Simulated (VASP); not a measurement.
Here is a VASP 6.6.1 calculation.

Contents of INCAR:

```
PREC = Accurate
ENCUT = 400
EDIFF = 1E-6
ISMEAR = 0
SIGMA = 0.04
LREAL = False
LASPH = True
NELM = 120
ALGO = Normal
ISIF = 2
LWAVE = False
LCHARG = True
LDIPOL = True
IDIPOL = 3
DIPOL = 0.5 0.5 0.367
GGA = PS
IVDW = 12
LELF = True
LVHAR = True
LVACPOTAV = True
NBANDS = 20
GGA_COMPAT = False
NELMDL = -8
```

KPOINTS

```
Automatic mesh
0
Gamma
  12 12 1
```

File POSCAR:

```
MoS2
1.0
    3.1203657833      0.0000000000      0.0000000000
   -1.5601828917      2.7023160375      0.0000000000
    0.0000000000      0.0000000000     24.4600000000
S Mo
2 1
Direct
    0.6666666667      0.3333333333      0.3028542475
    0.6666666667      0.3333333333      0.4305031212
    0.3333333333      0.6666666667      0.3667369621
```

Potentials or basis: VASP PAW PBE potentials, release 64 (S, Mo_sv).

Launch:

```console
$ cat potpaw_PBE.64/S/POTCAR potpaw_PBE.64/Mo_sv/POTCAR > POTCAR
$ mpirun -np 1 vasp_std > vasp.out
```

Problem. Estimate the band gap on the k mesh.

Solution. 1.88 eV, direct.

Problem. Estimate the dispersion energy per atom.

Solution. -0.250 eV.

Problem. Estimate the largest force.

Solution. 0.059 eV/Å.

Forces in eV/Å, atoms in the order of the input:
```
S    0.000  0.000 -0.013
S    0.000  0.000  0.059
Mo   0.000  0.000 -0.046
```

Caveat: the PAW data sets were made with another functional, which shifts forces and pressure a little.

The PBEsol+D3(BJ) single point behind this (3 atoms in its input) took 2.1 min on one MPI rank of Intel Xeon Platinum 8375C (Ice Lake). The host was shared with other jobs.
